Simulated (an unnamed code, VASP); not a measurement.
**One calculation of NbAs, two programs**

```
Nb As
1.0
    -1.73728    1.73728    5.87868
     1.73728   -1.73728    5.87868
     1.73728    1.73728   -5.87868
Nb As
2 2
Direct
  0.50000 0.00000 0.50000
  0.75000 0.75000 0.00000
  0.91600 0.41600 0.50000
  0.16600 0.16600 0.00000
```

Alike in both runs: task single point; functional r2SCAN; k mesh 11 × 11 × 11; occupations fermi-dirac, width 0.05 eV; no spin polarisation.

|  | VASP | unnamed code |
| --- | --- | --- |
| version | VASP 6.6.1 | unnamed code |
| potentials or method | VASP PAW PBE potentials, release 64 (Nb_sv, As) | unnamed-code PAW |
| plane-wave cutoff (eV) | 520 | 500 |
| valence electrons in the cell | 36 | 56 |

|  | VASP | unnamed code | unnamed code less VASP |
| --- | --- | --- | --- |
| gap on the k mesh at the Fermi level (eV) | none | none | - |
| pressure (GPa) | -1.6 | -1.5 | +0.10 |
| traceless stress, the component that is largest in VASP (GPa) | 1.29 | 1.31 | +0.016 |
| rms of the force components (eV/Å) | 0.147 | 0.148 | +0.0003 |

VASP's potentials were made for PBE, not for r2SCAN. Atom by atom the forces differ by 0.000 eV/Å (rms over components). A gap of «none» marks a metal or a gap that the smearing closes. VASP's potentials hold 36 valence electrons a cell and the unnamed code's 56, so a difference there can come from the potentials and not from the codes.

Time and hardware:

- unnamed code: 69 s of wall time on 2 threads of an Intel Xeon at 2.5 GHz (Skylake/Cascade Lake), started by `dft run input.yaml --threads 2 --pin off --max-ram 5632MiB --backend cpu --events-out ev --progress --plain --runs-dir out`.

Each time is that of a single run on a host shared with other jobs, which can slow it. A run may also have computed things that aren't shown. The unnamed code was a development build.
